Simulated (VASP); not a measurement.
# Si (Cccm) in VASP: notebook

Si is run at these levels: PBE; tasks: single point, relaxation of cell and atoms.

Everything below comes from runs of VASP 6.6.1. Logs are shortened: lines on timing, memory, paths and dates and some standing lists are left out, and cuts for length are marked.

**1. The cell of the first run**

Symmetry: Cccm, No. 66, orthorhombic system. Conventional cell: a = 4.399 Å, b = 8.272 Å, c = 7.086 Å, α = 90.00°, β = 90.00°, γ = 90.00°. Si (site symmetry 222) has 4 Si at 2.35 Å within 3.1 Å. Si (site symmetry m) has 5 Si at 2.35 to 3.09 Å within 3.1 Å.

The cell was generated, and may not be a known phase.

**2. Single point, PBE**

Input file INCAR:

```
SYSTEM = Si
PREC = Accurate
ENCUT = 500
EDIFF = 1E-6
ISMEAR = 0
SIGMA = 0.1
LREAL = .FALSE.
LASPH = .TRUE.
NELM = 120
ALGO = Normal
ISIF = 2
LWAVE = .FALSE.
LCHARG = .FALSE.
GGA = PE
NBANDS = 21
GGA_COMPAT = .FALSE.
```

Input file KPOINTS:

```
regular mesh
0
G
  4 4 4
  0 0 0
```

Input file POSCAR:

```
Si
1.0
    2.1994999522     -4.1361140523      0.0000000000
    2.1994999522      4.1361140523      0.0000000000
    0.0000000000      0.0000000000      7.0856005715
Si
6
Direct
    0.5000000000      0.5000000000      0.2500000000
    0.5000000000      0.5000000000      0.7500000000
    0.3175039693      0.1049958351      0.0000000000
    0.6824960307      0.8950041649      0.0000000000
    0.1049958351      0.3175039693      0.5000000000
    0.8950041649      0.6824960307      0.5000000000
```

Potentials or basis: VASP PAW PBE potentials, release 64 (Si).

On the command line:

```bash
$ cat potpaw_PBE.64/Si/POTCAR > POTCAR
$ mpirun -np 1 vasp_std > vasp.out
```

OUTCAR:

```text
SYSTEM = Si
   PREC = Accurate
   ENCUT = 500
   EDIFF = 1E-6
   ISMEAR = 0
   LREAL = .FALSE.
   LASPH = .TRUE.
   NELM = 120
   ISIF = 2
   GGA = PE

 ion  position               nearest neighbor table
   1  0.500  0.500  0.250-   3 2.35   4 2.35   5 2.35   6 2.35
   2  0.500  0.500  0.750-   3 2.35   4 2.35   5 2.35   6 2.35
   3  0.318  0.105  0.000-   1 2.35   2 2.35   4 2.40   4 2.56   4 3.09
   4  0.682  0.895  0.000-   1 2.35   2 2.35   3 2.40   3 2.56   3 3.09
   5  0.105  0.318  0.500-   1 2.35   2 2.35   6 2.40   6 2.56   6 3.09
   6  0.895  0.682  0.500-   1 2.35   2 2.35   5 2.40   5 2.56   5 3.09

  LATTYP: Found a base centered orthorhombic cell.
 ALAT       =     4.3989999044
 B/A-ratio  =     1.8804792645
 C/A-ratio  =     1.6107298762

  Lattice vectors:

 A1 = (   2.1994999522,  -4.1361140523,   0.0000000000)
 A2 = (   2.1994999522,   4.1361140523,   0.0000000000)
 A3 = (   0.0000000000,   0.0000000000,   7.0856005715)

Analysis of symmetry for initial positions (statically):
=====================================================================
 Subroutine PRICEL returns:
 Original cell was already a primitive cell.

 Routine SETGRP: Setting up the symmetry group for a
 base centered orthorhombic supercell.

 Subroutine GETGRP returns: Found  8 space group operations
 (whereof  4 operations were pure point group operations)
 out of a pool of  8 trial point group operations.

The static configuration has the point symmetry C_2h.
 The point group associated with its full space group is D_2h.

Analysis of symmetry for dynamics (positions and initial velocities):
=====================================================================
 Subroutine PRICEL returns:
 Original cell was already a primitive cell.

 Routine SETGRP: Setting up the symmetry group for a
 base centered orthorhombic supercell.

 Subroutine GETGRP returns: Found  8 space group operations
 (whereof  4 operations were pure point group operations)
 out of a pool of  8 trial point group operations.

The dynamic configuration has the point symmetry C_2h.
 The point group associated with its full space group is D_2h.

 Subroutine INISYM returns: Found  8 space group operations
 (whereof  4 operations are pure point group operations),
 and found     1 'primitive' translations

----------------------------------------------------------------------------------------

                                     Primitive cell

  volume of cell :     128.9208

  direct lattice vectors                    reciprocal lattice vectors
     2.199499952 -4.136114052  0.000000000     0.227324397 -0.120886415  0.000000000
     2.199499952  4.136114052  0.000000000     0.227324397  0.120886415  0.000000000
     0.000000000  0.000000000  7.085600571     0.000000000  0.000000000  0.141131297

  length of vectors
     4.684574633  4.684574633  7.085600571     0.257468264  0.257468264  0.141131297

  position of ions in fractional coordinates (direct lattice)
     0.500000000  0.500000000  0.250000000
     0.500000000  0.500000000  0.750000000
     0.317503969  0.104995835  0.000000000
     0.682496031  0.895004165  0.000000000
     0.104995835  0.317503969  0.500000000
     0.895004165  0.682496031  0.500000000

  ion indices of the primitive-cell ions
   primitive index   ion index
                 1           1
                 2           2
                 3           3
                 4           4
                 5           5
                 6           6

----------------------------------------------------------------------------------------

 KPOINTS: regular mesh

Automatic generation of k-mesh.
 Grid dimensions read from file:
 generate k-points for:    4    4    4

 Generating k-lattice:

  Cartesian coordinates                     Fractional coordinates (reciprocal lattice)
     0.056831099 -0.030221604  0.000000000     0.250000000  0.000000000  0.000000000
     0.056831099  0.030221604  0.000000000     0.000000000  0.250000000  0.000000000
     0.000000000  0.000000000  0.035282824     0.000000000  0.000000000  0.250000000

  Length of vectors
     0.064367066  0.064367066  0.035282824

  Shift w.r.t. Gamma in fractional coordinates (k-lattice)
     0.000000000  0.000000000  0.000000000

 Subroutine IBZKPT returns following result:
 ===========================================

 Found     21 irreducible k-points:

 Following reciprocal coordinates:
            Coordinates               Weight
  0.000000  0.000000  0.000000      1.000000
  0.250000  0.000000  0.000000      4.000000
  0.500000  0.000000  0.000000      2.000000
  0.250000  0.250000  0.000000      2.000000
  0.500000  0.250000  0.000000      4.000000
 -0.250000  0.250000  0.000000      2.000000
[... 13 lines left out ...]
 -0.250000  0.250000  0.500000      2.000000
  0.500000  0.500000  0.500000      1.000000
   k-points           NKPTS =     21   k-points in BZ     NKDIM =     21   number of bands    NBANDS=     21
   number of dos      NEDOS =    301   number of ions     NIONS =      6
   total plane-waves  NPLWV =  69984
   dimension x,y,z NGX =    36 NGY =   36 NGZ =   54
   dimension x,y,z NGXF=    72 NGYF=   72 NGZF=  108
   ions per type =               6
   NGX,Y,Z   is equivalent  to a cutoff of  12.78, 12.78, 12.67 a.u.
   NGXF,Y,Z  is equivalent  to a cutoff of  25.55, 25.55, 25.34 a.u.
 SYSTEM =  Si
   PREC   = accura    normal or accurate (medium, high low for compatibility)
   ISTART =      0    job   : 0-new  1-cont  2-samecut
   ICHARG =      2    charge: 1-file 2-atom 10-const
   ISPIN  =      1    spin polarized calculation?
   LNONCOLLINEAR =      F non collinear calculations
   LSORBIT =      F    spin-orbit coupling
   LASPH  =      T    aspherical Exc in radial PAW
   ENCUT  =  500.0 eV  36.75 Ry    6.06 a.u.   8.54  8.54 12.92*2*pi/ulx,y,z
   NELM   =    120;   NELMIN=  2; NELMDL= -5     # of ELM steps
   EDIFF  = 0.1E-05   stopping-criterion for ELM
   LREAL  =      F    real-space projection
   EDIFFG = 0.1E-04   stopping-criterion for IOM
   NSW    =      0    number of steps for IOM
   IBRION =     -1    ionic relax: 0-MD 1-quasi-New 2-CG
   NFREE  =      0    steps in history (QN), initial steepest desc. (CG)
   ISIF   =      2    stress and relaxation
   ISYM   =      2    0-nonsym 1-usesym 2-fastsym
   POTIM  = 0.5000    time-step for ionic-motion
   TEBEG  =    0.0;   TEEND  =   0.0 temperature during run
   PSTRESS=    0.0 pullay stress
   NELECT =      24.0000    total number of electrons
   NUPDOWN=      -1.0000    fix difference up-down
   EMIN   =  10.00;   EMAX   =-10.00  energy-range for DOS
   EFERMI =   0.00;   METHOD = LEGACY
   ISMEAR =     0;   SIGMA  =   0.10  broadening in eV -4-tet -1-fermi 0-gaus
   EFERMI_NEDOS =   21; number of points for ismear=-14 and -15
   IALGO  =     38    algorithm
   IMIX   =      4    mixing-type and parameters
     AMIX     =   0.40;   BMIX     =  1.00
     AMIX_MAG =   1.60;   BMIX_MAG =  1.00
  volume/ion in A,a.u.               =      21.49       145.00
  Fermi-wavevector in a.u.,A,eV,Ry     =   0.934769  1.766457 11.888671  0.873793
  Thomas-Fermi vector in A             =   2.061608
   LORBIT       =      0    0 simple, 1 ext, 2 COOP (PROOUT), +10 PAW based schemes
   GGA     = PE    functional components
   LHFCALC =     F    Hartree Fock is set to
   AEXX    =    0.0000 exact exchange contribution
   IVDW    =     0    specifies the selected vdW correction
   LEPSILON=     F    determine dielectric tensor
   LRPA    =     F    only Hartree local field effects (RPA)
 non-spin polarized calculation
 Gauss-broadening in eV      SIGMA  =   0.10
  energy-cutoff  :      500.00
  volume of cell :      128.92
 maximum number of plane-waves:      3292
 NGX is ok and might be reduce to    36

 number of electron      23.9999999 magnetization

 Free energy of the ion-electron system (eV)
  ---------------------------------------------------
  ext. energy  EPLUGINS =         0.00000000
  ---------------------------------------------------
  free energy    TOTEN  =       -30.07916012 eV

  energy without entropy =      -30.06119868  energy(sigma->0) =      -30.07017940

 E-fermi :   5.2155     XC(G=0):  -9.1381

 val. band max:        5.2005949039   @ k =   0.5000   0.2500   0.0000
 cond. band min:       5.2486582154   @ k =   0.2500   0.0000   0.0000
 fundamental gap:      0.0480633115
 Fermi energy:         5.2155275162

 k-point     1 :       0.0000    0.0000    0.0000
  band No.  band energies     occupation
      1      -6.7801      2.00000
      2      -4.8291      2.00000
      3      -3.1346      2.00000
      4       0.6688      2.00000
      5       0.7060      2.00000
      6       1.0473      2.00000
[... 13 lines left out ...]
     20       9.5253      0.00000
     21       9.6547      0.00000

 k-point     2 :       0.2500    0.0000    0.0000
  band No.  band energies     occupation
      1      -6.3093      2.00000
      2      -4.3997      2.00000
      3      -2.7836      2.00000
      4      -1.9327      2.00000
      5      -0.6547      2.00000
      6       1.1834      2.00000
[... 13 lines left out ...]
     20       9.5083      0.00000
     21      10.3858      0.00000

 k-point     3 :       0.5000    0.0000    0.0000
  band No.  band energies     occupation
      1      -5.4252      2.00000
      2      -4.1000      2.00000
      3      -3.0060      2.00000
      4      -2.2886      2.00000
      5      -2.2256      2.00000
      6       0.8258      2.00000
[... 13 lines left out ...]
     20      10.9048      0.00000
     21      10.9180      0.00000

 k-point     4 :       0.2500    0.2500    0.0000
  band No.  band energies     occupation
      1      -5.4743      2.00000
      2      -3.6922      2.00000
      3      -3.5367      2.00000
      4      -2.2966      2.00000
      5      -1.9015      2.00000
      6       0.5296      2.00000
[... 13 lines left out ...]
     20      10.5324      0.00000
     21      11.4464      0.00000

 k-point     5 :       0.5000    0.2500    0.0000
  band No.  band energies     occupation
      1      -5.7116      2.00000
      2      -3.6976      2.00000
      3      -2.9629      2.00000
      4      -2.4688      2.00000
      5      -2.4622      2.00000
      6       0.5274      2.00000
[... 13 lines left out ...]
     20       9.7935      0.00000
     21      10.5947      0.00000

 k-point     6 :      -0.2500    0.2500    0.0000
  band No.  band energies     occupation
      1      -6.4136      2.00000
      2      -4.4095      2.00000
      3      -2.8960      2.00000
      4      -1.7812      2.00000
      5      -0.9795      2.00000
      6       1.2802      2.00000
[... 13 lines left out ...]
     20      10.1398      0.00000
     21      11.0716      0.00000

 k-point     7 :       0.5000    0.5000    0.0000
  band No.  band energies     occupation
      1      -5.8554      2.00000
      2      -3.5641      2.00000
      3      -3.1875      2.00000
      4      -2.6017      2.00000
      5      -2.4827      2.00000
      6       0.9694      2.00000
[... 13 lines left out ...]
     20      10.3560      0.00000
     21      10.8107      0.00000
[... 219 lines left out ...]
      1      -5.0369      2.00000
      2      -4.3442      2.00000
      3      -3.9856      2.00000
      4      -2.5496      2.00000
      5      -0.2960      2.00000
      6       0.6888      2.00000
[... 13 lines left out ...]
     20      10.4555      0.00000
     21      10.6570      0.00000

 k-point    18 :       0.2500    0.2500    0.5000
  band No.  band energies     occupation
      1      -4.8545      2.00000
      2      -4.8545      2.00000
      3      -3.0735      2.00000
      4      -3.0735      2.00000
      5      -0.1817      2.00000
      6      -0.1817      2.00000
[... 13 lines left out ...]
     20      10.5648      0.00000
     21      11.5159      0.00000

 k-point    19 :       0.5000    0.2500    0.5000
  band No.  band energies     occupation
      1      -5.1381      2.00000
      2      -4.9559      2.00000
      3      -3.1130      2.00000
      4      -2.4987      2.00000
      5      -0.4009      2.00000
      6       0.0209      2.00000
[... 13 lines left out ...]
     20      10.8658      0.00000
     21      10.9002      0.00000

 k-point    20 :      -0.2500    0.2500    0.5000
  band No.  band energies     occupation
      1      -5.7638      2.00000
      2      -5.7638      2.00000
      3      -1.6017      2.00000
      4      -1.6017      2.00000
      5      -0.0976      2.00000
      6      -0.0976      2.00000
[... 13 lines left out ...]
     20       9.1374      0.00000
     21      10.2004      0.00000

 k-point    21 :       0.5000    0.5000    0.5000
  band No.  band energies     occupation
      1      -5.1748      2.00000
      2      -5.1748      2.00000
      3      -2.8655      2.00000
      4      -2.8655      2.00000
      5       0.0705      2.00000
      6       0.0705      2.00000
[... 13 lines left out ...]
     20      10.1355      0.00000
     21      10.3746      0.00000

------------------------ aborting loop because EDIFF is reached ----------------------------------------

  FORCE on cell =-STRESS in cart. coord.  units (eV):
  Direction    XX          YY          ZZ          XY          YZ          ZX
  --------------------------------------------------------------------------------------
  -------------------------------------------------------------------------------------
  Total       -0.1149310      0.1108504      0.1636918      0.0000000      0.0000000      0.0000000
  in kB       -1.4283177      1.3776050      2.0342968      0.0000000      0.0000000      0.0000000
  external PRESSURE =       0.6611947 kB  Pullay stress =       0.0000000 kB

 VOLUME and BASIS-vectors are now :
 -----------------------------------------------------------------------------
  energy-cutoff  :      500.00
  volume of cell :      128.92
      direct lattice vectors                 reciprocal lattice vectors
     2.199499952 -4.136114052  0.000000000     0.227324397 -0.120886415  0.000000000
     2.199499952  4.136114052  0.000000000     0.227324397  0.120886415  0.000000000
     0.000000000  0.000000000  7.085600571     0.000000000  0.000000000  0.141131297

 POSITION                                       TOTAL-FORCE (eV/Angst)
 -----------------------------------------------------------------------------------
      2.19950      0.00000      1.77140         0.000000      0.000000      0.000000
      2.19950      0.00000      5.31420         0.000000      0.000000     -0.000000
      0.92929     -0.87896      0.00000         0.003610      0.011779      0.000000
      3.46971      0.87896      0.00000        -0.003610     -0.011779     -0.000000
      0.92929      0.87896      3.54280         0.003610     -0.011779      0.000000
      3.46971     -0.87896      3.54280        -0.003610      0.011779     -0.000000
 -----------------------------------------------------------------------------------
    total drift:                                0.000000      0.000000     -0.000000

  FREE ENERGIE OF THE ION-ELECTRON SYSTEM (eV)
  ---------------------------------------------------
  free  energy   TOTEN  =       -30.0791601244 eV

  energy  without entropy=      -30.0611986831  energy(sigma->0) =      -30.07017940
```

Wall time 61 s (1 thread of Intel Xeon 8481C, shared host); peak memory 0.24 GiB.

What came out:

```
Free energy            : -30.0792 eV
Pressure               : 0.1 GPa
Largest force          : 0.012 eV/Å
Band gap on the k mesh : zero (bands 12 and 13 overlap by 0.34 eV)
```

Forces on the atoms (eV/Å):
```
Si   0.000  0.000  0.000
Si   0.000  0.000  0.000
Si   0.004  0.012  0.000
Si  -0.004 -0.012  0.000
Si   0.004 -0.012  0.000
Si  -0.004  0.012  0.000
```

Levels at points of the mesh, in eV from the Fermi level:
```
           k point  band 8  band 9  band 10  band 11  band 12  band 13  band 14  band 15  band 16  band 17
(0.00, 0.00, 0.00)   -2.93   -2.21    -1.94    -1.40    -0.76    -0.02     0.81     0.83     1.35     1.51
(0.50, 0.00, 0.00)   -3.92   -2.08    -1.58    -1.51    -1.37     1.29     2.23     2.40     2.92     3.62
(0.50, 0.50, 0.00)   -2.77   -2.54    -2.13    -1.48    -0.35     1.28     1.67     1.93     4.22     4.50
(0.00, 0.00, 0.50)   -3.34   -2.52    -2.52    -1.59    -1.59     0.49     0.49     2.57     2.57     2.91
(0.50, 0.00, 0.50)   -3.48   -3.32    -1.89    -1.64    -1.47     0.45     2.78     2.79     3.28     3.42
(0.50, 0.50, 0.50)   -3.27   -3.17    -3.17    -0.82    -0.82     2.38     2.38     3.55     3.55     4.10
```

Caveat: the k points lie up to 0.40 Å⁻¹ apart; semilocal functionals underestimate gaps, and a narrow one can read as zero.

(Continued in part 2 of 2.)

The gap in the log of VASP goes by the Fermi energy; the results here count the filled bands.